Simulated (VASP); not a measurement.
Write the native input for VASP 6.6.1 that does the following.

* Task: single point
* Functional: r2SCAN
* Potentials or basis: VASP PAW PBE potentials, release 64 (Cd)
* Cutoff: 550 eV
* k mesh: 9 × 9 × 9
* Occupations: gaussian, width 0.1 eV
* Spin: no spin polarisation
* Dipole correction: no
* Further INCAR settings: ALGO = Normal; EDIFF = 1e-06; NBANDS = 12

Crystal: Cd.

```
Cd
1.0
     1.60803    0.92840    2.44929
    -1.60803    0.92840    2.44929
     0.00000   -1.85679    2.44929
Cd
1
Direct
  0.00000 0.00000 0.00000
```

The input as run:

POSCAR

```
Cd
1.0
    1.6080291515      0.9283960635      2.4492874100
   -1.6080291515      0.9283960635      2.4492874100
    0.0000000000     -1.8567921270      2.4492874100
Cd
1
Direct
    0.0000000000      0.0000000000      0.0000000000
```

INCAR.step1

```
PREC = Accurate ; ENCUT = 550
ISMEAR = 0 ; SIGMA = 0.1
LREAL = False ; LASPH = True
NELM = 120 ; NBANDS = 12
GGA = PE ; ALGO = Normal
EDIFF = 1E-5 ; LWAVE = True
LCHARG = False ; GGA_COMPAT = False
```

INCAR.step2

```
PREC = Accurate ; ENCUT = 550
EDIFF = 1E-6 ; ISMEAR = 0
SIGMA = 0.1 ; LREAL = False
LASPH = True ; NELM = 120
ALGO = Normal ; ISIF = 2
LWAVE = False ; LCHARG = False
METAGGA = R2SCAN ; LMIXTAU = True
NBANDS = 12 ; ISTART = 1
GGA_COMPAT = False
```

KPOINTS

```
Automatic mesh
0
Gamma
  9 9 9
```

Potentials or basis: VASP PAW PBE potentials, release 64 (Cd).

Run with:

```sh
$ cat potpaw_PBE.64/Cd/POTCAR > POTCAR
$ cp INCAR.step1 INCAR
$ mpirun -np 1 vasp_std > vasp.out
$ cp INCAR.step2 INCAR
$ mpirun -np 1 vasp_std > vasp.out
```

It gave:

```yaml
Pressure: 0.3 GPa
Band_gap_on_the_k_mesh: zero (bands 6 and 7 overlap by 1.94 eV)
```

Caveat: the PAW data sets were made with another functional, which shifts forces and pressure a little.

Run time: 51 s on 1 thread of Intel Xeon 8481C, on a shared host, peak memory 0.16 GiB.
